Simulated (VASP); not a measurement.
## GaP: single point with r2SCAN+rVV10

Crystal: GaP.

```
Ga P
1.0
     0.00000    2.66255    2.66255
     2.66255    0.00000    2.66255
     2.66255    2.66255    0.00000
Ga P
1 1
Direct
  0.00000 0.00000 0.00000
  0.25000 0.25000 0.25000
```

```
Program                : VASP 6.6.1
Task                   : single point
Functional             : r2SCAN
Dispersion             : rVV10
Potentials or basis    : VASP PAW PBE potentials, release 64 (Ga_d, P)
Cutoff                 : 550 eV
k mesh                 : 8 × 8 × 8
Occupations            : gaussian, width 0.02 eV
Spin                   : no spin polarisation
Dipole correction      : no
Further INCAR settings : ALGO = Normal; EDIFF = 1e-06; NBANDS = 16
```

```yaml
Pressure: 6.4 GPa
Band_gap_on_the_k_mesh: 1.71 eV (least direct gap 2.95 eV)
```

Levels at points of the mesh, in eV from the valence-band top:
```
           k point  band 7  band 8  band 9  band 10  band 11  band 12
(0.00, 0.00, 0.00)    0.00    0.00    0.00     2.95     4.15     4.15
(0.50, 0.00, 0.00)   -7.30   -1.28   -1.28     2.24     5.00     5.00
(0.50, 0.50, 0.00)   -7.33   -3.07   -3.07     1.71     1.99    11.89
```

Wall time 2.5 min on 1 thread of Intel Xeon 8481C, with other jobs on the host, peak memory 0.29 GiB.

Caveat: the cell stands under pressure; the PAW data sets were made with another functional, which shifts forces and pressure a little. r2SCAN opens gaps a little over a GGA but as a rule still falls short of measured ones.
